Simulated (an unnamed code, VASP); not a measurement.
# Al3InN4 in VASP and in the unnamed code

INCAR

```
  PREC = Accurate
  ENCUT = 600
  EDIFF = 1E-6
  ISMEAR = 0
  SIGMA = 0.02
  LREAL = False
  LASPH = True
  NELM = 100
  ALGO = Normal
  ISIF = 3
  LWAVE = False
  LCHARG = False
  GGA = PS
  IBRION = 2
  NSW = 100
  EDIFFG = -0.005
```

KPOINTS

```
regular mesh
0
Gamma
  8 6 6
```

Contents of POSCAR:

```
Al3InN4
1.0
    1.5993338451      2.7701274779      0.0000000000
   -0.0115974233      0.0066957755      5.1899083001
    4.8372204269     -2.7927705156     -0.0144961971
In Al N
1 3 4
Direct
    0.5000000000      0.0024894761      0.8368406849
    0.0000000000     -0.0020971759      0.3334168741
    0.5000000000      0.5000789917      0.1732752739
    1.0000000000      0.5031854338      0.6591451211
    0.5000000000      0.4165443823      0.8350308419
    0.0000000000      0.3704965085      0.3314337965
    0.5000000000      0.8681567135      0.1940393010
    1.0000000000      0.8611456700      0.6368181066
```

Input for the unnamed code:

```yaml
crystal:
  lattice:
    - [1.5993338451, 2.7701274779, 0.0]
    - [-0.0115974233, 0.0066957755, 5.1899083001]
    - [4.8372204269, -2.7927705156, -0.0144961971]
  atoms:
    - { symbol: In, position: [0.5, 0.0024894761, 0.8368406849] }
    - { symbol: Al, position: [0.0, -0.0020971759, 0.3334168741] }
    - { symbol: Al, position: [0.5, 0.5000789917, 0.1732752739] }
    - { symbol: Al, position: [1.0, 0.5031854338, 0.6591451211] }
    - { symbol: "N", position: [0.5, 0.4165443823, 0.8350308419] }
    - { symbol: "N", position: [0.0, 0.3704965085, 0.3314337965] }
    - { symbol: "N", position: [0.5, 0.8681567135, 0.194039301] }
    - { symbol: "N", position: [1.0, 0.86114567, 0.6368181066] }
basis:
  ecutwfc: 420
kpoints:
  mp_grid: { grid: [8, 6, 6] }
hamiltonian:
  xc: pbesol
scf:
  occupations: { method: gaussian, width: 0.02 }
output:
  forces: true
  stress: true
  eigenvalues: true
relax:
  adjacent_minimum: "off"
  f_tol: 0.005
  max_steps: 80
  cell: { stress_tol: 0.05 }
```

Alike in both runs: task relaxation of cell and atoms; functional PBEsol; k mesh 8 × 6 × 6; occupations gaussian, width 0.02 eV; no spin polarisation.

|  | VASP | unnamed code |
| --- | --- | --- |
| version | VASP 6.6.1 | unnamed code |
| potentials or method | VASP PAW PBE potentials, release 64 (In_d, Al, N), cutoff 600 eV | scalar-relativistic, plane waves, PAW |
| valence electrons in the cell | 42 | 42 |

```tsv
	VASP	unnamed code	unnamed code less VASP
gap on the k mesh at the Fermi level, each at its own relaxed structure (eV)	2.07	2.08	+0.005
relaxed volume (Å³/atom)	11.61	11.61	+0.004
relaxed cell length with the largest relative difference (Å)	3.199	3.200	+0.0006
```

VASP's potentials were made for PBE, not for PBEsol.

Cost of the runs:

- unnamed code: 40 s of wall time on 2 threads of an Intel Xeon Platinum 8488C (Sapphire Rapids), started by `dft run input.yaml --threads 2 --pin off --max-ram 5120MiB --backend cpu --events-out ev --progress --plain --runs-dir out`.

Each time is that of a single run on a host shared with other jobs, which can slow it. The unnamed code's time covers its whole relaxation, of 4 steps. The unnamed code was a development build. These times show the scale of the cost.
